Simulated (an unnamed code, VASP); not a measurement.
## VO2 in VASP and in the unnamed code

```
CELL_PARAMETERS angstrom
4.41519 0.00000 0.00000
0.00000 4.41519 0.00000
0.00000 0.00000 2.98230
ATOMIC_POSITIONS crystal
V 0.50000 0.50000 0.50000
V 0.00000 0.00000 0.00000
O 0.20036 0.79964 0.50000
O 0.79964 0.20036 0.50000
O 0.70036 0.70036 0.00000
O 0.29964 0.29964 0.00000
```

Alike in both runs: task single point; functional PBEsol; dispersion D3(BJ); k mesh 6 × 6 × 9; occupations fermi-dirac, width 0.05 eV; collinear spin.

```csv
,VASP,unnamed code
version,VASP 6.6.1,unnamed code
potentials or method,"VASP PAW PBE potentials, release 64 (V_sv, O)",unnamed-code PAW
plane-wave cutoff (eV),600,420
valence electrons in the cell,50,50
```

```tsv
	VASP	unnamed code	unnamed code less VASP
gap on the k mesh at the Fermi level (eV)	none	none	-
pressure (GPa)	-5.8	-6.3	-0.46
traceless stress, the component that is largest in VASP (GPa)	-14.12	-14.28	-0.156
rms of the force components (eV/Å)	0.123	0.123	0.0000
net moment per atom (μB)	0.33	0.33	0.000
size of the moment on the site where the two differ most (μB)	1.05	0.81	-0.237
```

VASP's potentials were made for PBE, not for PBEsol. Site moments also hang on the region over which each program counts them. Atom by atom the forces differ by 0.000 eV/Å (rms over components). A gap of «none» marks a metal or a gap that the smearing closes.

Run times:

- unnamed code: 7.7 s of wall time on 2 threads of an Arm Neoverse V1, started by `dft run input.yaml --threads 2 --pin off --max-ram 5120MiB --backend cpu --events-out ev --progress --plain --runs-dir out`.

Each run was timed once on a host shared with other jobs, which can slow it. A run may also have computed things that aren't shown. The unnamed code was a development build.
